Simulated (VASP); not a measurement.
Write the native input for VASP 6.6.1 that does the following.

```yaml
Task: relaxation of shape and atoms at fixed volume
Functional: PBE
Potentials_or_basis: VASP PAW PBE potentials, release 64 (Bi_d, Se)
Cutoff: 500 eV
k_mesh: 6 × 6 × 6
Occupations: gaussian, width 0.02 eV
Spin: no spin polarisation
Dipole_correction: no
Second_try: timeout
Further_INCAR_settings: ALGO = Normal; EDIFF = 1e-07; IBRION = 2; EDIFFG = -0.01; NSW = 50; ISIF = 4
```

The structure of Bi2Se3 lies in POSCAR:

```
Bi2Se3
1.0
    2.1143871063      1.2207419650     10.5373435883
   -2.1143871063      1.2207419650     10.5373435883
    0.0000000000     -2.4414839300     10.5373435883
Bi Se
2 3
Direct
    0.3955941726      0.3955941726      0.3955941726
    0.6044058274      0.6044058274      0.6044058274
    0.0000000000      0.0000000000      0.0000000000
    0.2210304531      0.2210304531      0.2210304531
    0.7789695469      0.7789695469      0.7789695469
```

The input as run:

INCAR

```
PREC = Accurate
ENCUT = 500
EDIFF = 1E-7
ISMEAR = 0
SIGMA = 0.02
LREAL = False
LASPH = True
NELM = 120
ALGO = Normal
ISIF = 4
LWAVE = False
LCHARG = False
GGA = PE
IBRION = 2
NSW = 50
EDIFFG = -0.01
GGA_COMPAT = False
NELMIN = 4
KPAR = 8
```

KPOINTS

```
regular mesh
0
Gamma
  6 6 6
```

Potentials or basis: VASP PAW PBE potentials, release 64 (Bi_d, Se).

Command:

```bash
$ cat potpaw_PBE.64/Bi_d/POTCAR potpaw_PBE.64/Se/POTCAR > POTCAR
$ mpirun -np 8 vasp_std > vasp.out
```

It gave:

```json
{
 "Energy gained by relaxing": "3.9 meV/atom",
 "Ionic steps": "10",
 "Pressure after relaxing": "-0.1 GPa",
 "Band gap on the k mesh": "0.75 eV (least direct gap 0.85 eV)"
}
```

Caveat: spin-orbit coupling is left out, which moves the levels of the heavy elements.

Run time: 12 min on 8 MPI ranks on Intel(R) Xeon(R) 6975P-C (Granite Rapids), with other jobs on the host, peak memory 1.1 GiB a rank.
